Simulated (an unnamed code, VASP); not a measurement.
**One calculation of TlCl, two programs**

The input INCAR:

```
ALGO = Normal ; EDIFF = 1E-6
ENCUT = 500 ; GGA = PE
GGA_COMPAT = False ; ISIF = 2
ISMEAR = -1 ; LASPH = True
LCHARG = False ; LREAL = False
LWAVE = False ; NBANDS = 17
NELM = 120 ; PREC = Accurate
SIGMA = 0.02
```

KPOINTS

```
k-points
0
Gamma
  8 8 8
```

The input POSCAR:

```
TlCl
1.0
    3.8593914684      0.0000000000      0.0000000000
    0.0000000000      3.8593914684      0.0000000000
    0.0000000000      0.0000000000      3.8593914684
Tl Cl
1 1
Direct
    0.0000000000      0.0000000000      0.0000000000
    0.5000000000      0.5000000000      0.5000000000
```

Input for the unnamed code:

```yaml
crystal:
  lattice:
    - [3.8593914684, 0.0, 0.0]
    - [0.0, 3.8593914684, 0.0]
    - [0.0, 0.0, 3.8593914684]
  atoms:
    - { symbol: Tl, position: [0.0, 0.0, 0.0] }
    - { symbol: Cl, position: [0.5, 0.5, 0.5] }
kpoints:
  mp_grid: { grid: [8, 8, 8] }
scf:
  occupations: { method: fermi_dirac, width: 0.02 }
hamiltonian:
  xc: pbe
  pseudopotentials: { kind: all_electron, lapw: { basis_error: 0.0005 } }
output:
  forces: true
  stress: true
  eigenvalues: true
```

Change from the starting cell: volume scaled by 1.02.

Alike in both runs: task single point; functional PBE; k mesh 8 × 8 × 8; occupations fermi-dirac, width 0.02 eV; no spin polarisation.

```csv
,VASP,unnamed code
version,VASP 6.6.1,unnamed code
potentials or method,"VASP PAW PBE potentials, release 64 (Tl_d, Cl), cutoff 500 eV","all-electron LAPW, scalar-relativistic"
```

The unnamed code gave:

- gap on the k mesh at the Fermi level (eV): 2.12
- pressure (GPa): 0.8

Question: Estimate VASP's values.

Answer: gap on the k mesh at the Fermi level (eV): 2.13; pressure (GPa): 0.7.

The unnamed code ran all-electron here, and VASP with PAW potentials.

Neither program's run includes spin-orbit coupling.

Cost of the runs:

- unnamed code: 4.9 s of wall time on 1 thread (processor not recorded), started by `dft run input.yaml --threads 1 --pin off --max-ram 2048MiB --backend cpu --events-out ev --progress --plain --runs-dir out`.

Each run was timed once on a host shared with other jobs, which can slow it. A run may also have computed things that aren't shown. The unnamed code was a development build. These times show the scale of the cost.
